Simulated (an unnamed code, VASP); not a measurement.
**Two plane-wave programs on SiO2**

```xyz
6
Lattice="-2.3886 2.4146 3.7698 2.3705 -2.3479 3.7160 2.4211 2.3804 -3.7274" Properties=species:S:1:pos:R:3 pbc="T T T"
Si    0.0664   -0.0708   -0.1214
Si    0.2564    2.3573    1.8066
O     1.2982    2.8148    2.7908
O     0.5549    1.2004    0.8963
O    -1.1354    1.8266    2.7134
O    -0.4993    3.6193    0.9951
```

Change from the starting cell: kmesh displaced: [6, 6, 6] Gamma-centred.

Alike in both runs: task single point; functional PBEsol; k mesh 6 × 6 × 6; occupations gaussian, width 0.02 eV; no spin polarisation.

|  | VASP | unnamed code |
| --- | --- | --- |
| version | VASP 6.6.1 | unnamed code |
| potentials or method | VASP PAW PBE potentials, release 64 (Si, O), cutoff 520 eV | scalar-relativistic, plane waves, PAW |
| valence electrons in the cell | 32 | 32 |

|  | VASP | unnamed code | unnamed code less VASP |
| --- | --- | --- | --- |
| gap on the k mesh at the Fermi level (eV) | 5.60 | 5.60 | -0.001 |
| least direct gap on the mesh (eV) | 5.60 | 5.60 | -0.001 |
| pressure (GPa) | 9.6 | 9.1 | -0.51 |
| traceless stress, the component that is largest in VASP (GPa) | 12.68 | 12.63 | -0.044 |
| rms of the force components (eV/Å) | 2.925 | 2.893 | -0.0316 |

VASP's potentials were made for PBE, not for PBEsol. Atom by atom the forces differ by 0.049 eV/Å (rms over components). The functional is the same, so the differences come from potentials, cutoffs and numerics.

How long it took:

|  | VASP | unnamed code |
| --- | --- | --- |
| wall time | not given | 25 s |
| run on | 1 core | 1 thread |
| processor | Intel Xeon Platinum 8488C (Sapphire Rapids) | Arm Neoverse V1 |
| launch command | `mpirun -np 1 vasp_std > vasp.out` | `dft run input.yaml --threads 1 --pin off --max-ram 2560MiB --backend cpu --events-out ev --progress --plain --runs-dir out` |

Each time is that of a single run on a host shared with other jobs, which can slow it. A time includes anything else that the run computed. The unnamed code was a development build. These times show the scale of the cost.
